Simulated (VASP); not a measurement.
A run of VASP 6.6.1 is set up as follows.

The input INCAR:

```
SYSTEM = NbP
PREC = Accurate ; ENCUT = 520
EDIFF = 1E-7 ; ISMEAR = 0
SIGMA = 0.05 ; LREAL = .False.
LASPH = .True. ; NELM = 60
ALGO = Normal ; ISIF = 2
LWAVE = .False. ; LCHARG = .False.
GGA = PE ; NBANDS = 26
```

Contents of KPOINTS:

```
regular mesh
0
Gamma
  14 14 14
  0 0 0
```

File POSCAR:

```
NbP
1.0
   -1.6625000000      1.6625000000      5.6900000000
    1.6625000000     -1.6625000000      5.6900000000
    1.6625000000      1.6625000000     -5.6900000000
Nb P
2 2
Direct
    0.0000000000      0.0000000000      0.0000000000
    0.7500000000      0.2500000000      0.5000000000
    0.5000000000      0.5000000000      0.0000000000
    0.2500000000      0.7500000000      0.5000000000
```

Potentials or basis: VASP PAW PBE potentials, release 64 (Nb_sv, P).

Command:

```bash
$ cat potpaw_PBE.64/Nb_sv/POTCAR potpaw_PBE.64/P/POTCAR > POTCAR
$ mpirun -np 1 vasp_std > vasp.out
```

Task: Estimate the pressure.

Result: 18.7 GPa.

Task: What does it give for the band gap on the k mesh?

Result: Zero (bands 18 and 19 overlap by 1.41 eV).

Stress tensor (GPa, compression positive):
```
 33.73   0.00   0.00
  0.00  33.73   0.00
  0.00   0.00 -11.35
```

Caveat: the stress differs along the axes, from -11 to 34 GPa.

Run time: the PBE single point behind this (4 atoms in its input) took 15 min of wall time on one MPI rank of Intel Xeon Platinum 8488C (Sapphire Rapids). The host was shared with other jobs.
